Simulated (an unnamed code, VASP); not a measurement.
**In3AgO4: VASP beside the unnamed code**

```
In Ag O
1.0
     5.41278    0.00000    0.00000
     0.00000    5.41278    0.00000
     0.00000    0.00000    5.41278
In Ag O
3 1 4
Direct
  0.50000 0.00000 0.00000
  0.00000 0.50000 0.00000
  0.00000 0.00000 0.50000
  0.00000 0.00000 0.00000
  0.24329 0.24329 0.24329
  0.24329 0.75671 0.75671
  0.75671 0.75671 0.24329
  0.75671 0.24329 0.75671
```

Alike in both runs: functional PBE; k mesh 4 × 4 × 4; occupations gaussian, width 0.1 eV; no spin polarisation.

The unnamed code relaxed the structure, and its values are those at the end. VASP's run is a single point on that final structure, the one shown.

|  | VASP | unnamed code |
| --- | --- | --- |
| version | VASP 6.6.1 | unnamed code |
| potentials or method | VASP PAW PBE potentials, release 64 (In_d, Ag, O) | scalar-relativistic, plane waves, PAW |
| plane-wave cutoff (eV) | 520 | 420 |
| valence electrons in the cell | 74 | 82 |

```csv
,VASP,unnamed code,unnamed code less VASP
gap on the k mesh at the Fermi level (eV),none,none,-
pressure (GPa),0.2,0.2,-0.06
rms of the force components (eV/Å),0.007,0.002,-0.0054
```

A gap of «none» marks a metal or a gap that the smearing closes. The functional is the same, so the differences come from potentials, cutoffs and numerics. VASP's potentials hold 74 valence electrons a cell and the unnamed code's 82, so a difference there can come from the potentials and not from the codes.

How long it took:

|  | VASP | unnamed code |
| --- | --- | --- |
| wall time | not given | 51 s |
| run on | 1 core | 1 thread |
| processor | virtual AMD Turin | Arm Neoverse V1 |
| launch command | `mpirun -np 1 vasp_std > vasp.out` | `dft run input.yaml --threads 1 --pin off --max-ram 2560MiB --backend cpu --events-out ev --progress --plain --runs-dir out` |

Each run was timed once on a host shared with other jobs, which can slow it. The unnamed code's time covers its whole relaxation, of 6 steps. The unnamed code was a development build.
